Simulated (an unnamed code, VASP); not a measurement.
**C: VASP beside the unnamed code**

```
C
1.0
     2.43149    0.00000    0.00000
    -1.21575    2.10573    0.00000
     0.00000    0.00000    8.59787
C
8
Cartesian
  0.0000 0.0000 0.7739
  0.0000 0.0000 5.0729
  0.0000 0.0000 3.5250
  0.0000 0.0000 7.8239
  0.0000 1.4038 1.3569
  1.2157 0.7019 5.6558
  0.0000 1.4038 2.9421
  1.2157 0.7019 7.2410
```

Change from the starting cell: mode 21 frozen in at -0.024 Å, strain +e along z and -e/2 along x and y +0.0467.

Alike in both runs: task single point; functional LDA; k mesh 12 × 12 × 4; occupations gaussian, width 0.05 eV; no spin polarisation.

|  | VASP | unnamed code |
| --- | --- | --- |
| version | VASP 6.6.1 | unnamed code |
| potentials or method | VASP PAW LDA potentials, release 64 (C), cutoff 520 eV | scalar-relativistic, plane waves, PAW |
| valence electrons in the cell | 32 | 32 |

```tsv
	VASP	unnamed code	unnamed code less VASP
gap on the k mesh at the Fermi level (eV)	3.74	3.75	+0.014
least direct gap on the mesh (eV)	3.94	3.95	+0.004
pressure (GPa)	2.8	1.1	-1.71
traceless stress, the component that is largest in VASP (GPa)	-58.12	-58.06	+0.056
rms of the force components (eV/Å)	0.874	0.885	+0.0107
```

LDA's correlation is that of Perdew and Zunger in VASP and of Perdew and Wang (1992) in the unnamed code. Atom by atom the forces differ by 0.011 eV/Å (rms over components).

Run times:

|  | VASP | unnamed code |
| --- | --- | --- |
| wall time | not given | 4 s |
| run on | 1 core | 2 threads |
| processor | AMD EPYC 7R43 (Zen 3) | Arm Neoverse N1 |
| launch command | `mpirun -np 1 vasp_std > vasp.out` | `dft run input.yaml --threads 2 --pin off --max-ram 4096MiB --backend cpu --events-out ev --progress --plain --runs-dir out` |

Each run was timed once on a shared host, so it is rough. A run may also have computed things that aren't shown. The unnamed code was a development build.
